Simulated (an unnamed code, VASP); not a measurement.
This is a calculation of BiS for VASP 6.6.1.

File INCAR:

```
SYSTEM = BiS
PREC     = Accurate       ! precision mode
ENCUT    = 600            ! plane-wave cutoff, eV
EDIFF    = 1E-6           ! SCF threshold, eV
ISMEAR   = -1             ! smearing method
SIGMA    = 0.05           ! smearing width, eV
LREAL    = .False.        ! projectors in reciprocal space
LASPH    = .True.         ! aspherical terms in the spheres
NELM     = 100            ! most SCF steps
ALGO     = Normal         ! electronic algorithm
ISIF     = 3              ! what is computed and relaxed
LWAVE    = .False.        ! write WAVECAR
LCHARG   = .False.        ! write CHGCAR
GGA      = PS             ! functional
IVDW     = 12             ! dispersion correction
IBRION   = 2              ! ionic algorithm
NSW      = 60             ! ionic steps
EDIFFG   = -0.01          ! ionic threshold
```

KPOINTS

```
Automatic mesh
0
Gamma
  7 7 7
  0 0 0
```

POSCAR

```
BiS
1.0
    4.0029443400      0.0000000000      0.0000000000
    0.0000000000      4.0029443400      0.0000000000
    0.0000000000      0.0000000000      4.0029443400
Bi S
1 1
Direct
    0.5000000000      0.5000000000      0.5000000000
    0.0000000000      0.0000000000      0.0000000000
```

Potentials or basis: VASP PAW PBE potentials, release 64 (Bi_d, S).

Command:

```console
$ cat potpaw_PBE.64/Bi_d/POTCAR potpaw_PBE.64/S/POTCAR > POTCAR
$ mpirun -np 1 vasp_std > vasp.out
```

Problem. Set up the same calculation for the unnamed code. Potentials there: unnamed-code PAW.

Solution. As run (the cutoff follows the program's own potentials):

The input input.yaml:

```yaml
crystal:
  lattice:
    - [4.00294434, 0.0, 0.0]
    - [0.0, 4.00294434, 0.0]
    - [0.0, 0.0, 4.00294434]
  atoms:
    - { symbol: Bi, position: [0.5, 0.5, 0.5] }
    - { symbol: S, position: [0.0, 0.0, 0.0] }
hamiltonian:
  xc: pbesol
  pseudopotentials: { kind: paw }
  dispersion: d3bj
kpoints:
  mp_grid: { grid: [7, 7, 7] }
scf:
  occupations: { method: fermi_dirac, width: 0.05 }
output:
  forces: true
  stress: true
  eigenvalues: true
relax:
  f_tol: 0.01
  max_steps: 40
  cell: { stress_tol: 0.05 }
```

Potentials or basis: unnamed-code PAW.

Run with:

```sh
$ dft run input.yaml --threads 2 --pin off --max-ram 5632MiB --backend cpu --events-out ev --progress --plain --runs-dir out
```

Both were run:

|  | VASP | unnamed code | unnamed code less VASP |
| --- | --- | --- | --- |
| gap on the k mesh at the Fermi level, each at its own relaxed structure (eV) | none | none | - |
| relaxed volume (Å³/atom) | 21.23 | 21.22 | -0.013 |
| relaxed cell length with the largest relative difference (Å) | 3.489 | 3.488 | -0.0007 |

VASP's potentials were made for PBE, not for PBEsol. A gap of «none» marks a metal or a gap that the smearing closes.

Spin-orbit coupling is off throughout. Noted on VASP's run: the volume moved by over 15 %. Noted on the unnamed code's run: the volume moved by over 15 %; the plane-wave basis is chosen anew once the cell has moved, so the energies of steps on either side of that aren't comparable.

How long it took:

- unnamed code: 2.4 s of wall time on 2 threads of an AMD EPYC 9R45 (Zen 5), started by `dft run input.yaml --threads 2 --pin off --max-ram 5632MiB --backend cpu --events-out ev --progress --plain --runs-dir out`.

Each time is that of a single run on a host shared with other jobs, which can slow it. The unnamed code's time covers its whole relaxation, of 7 steps. The unnamed code was a development build.
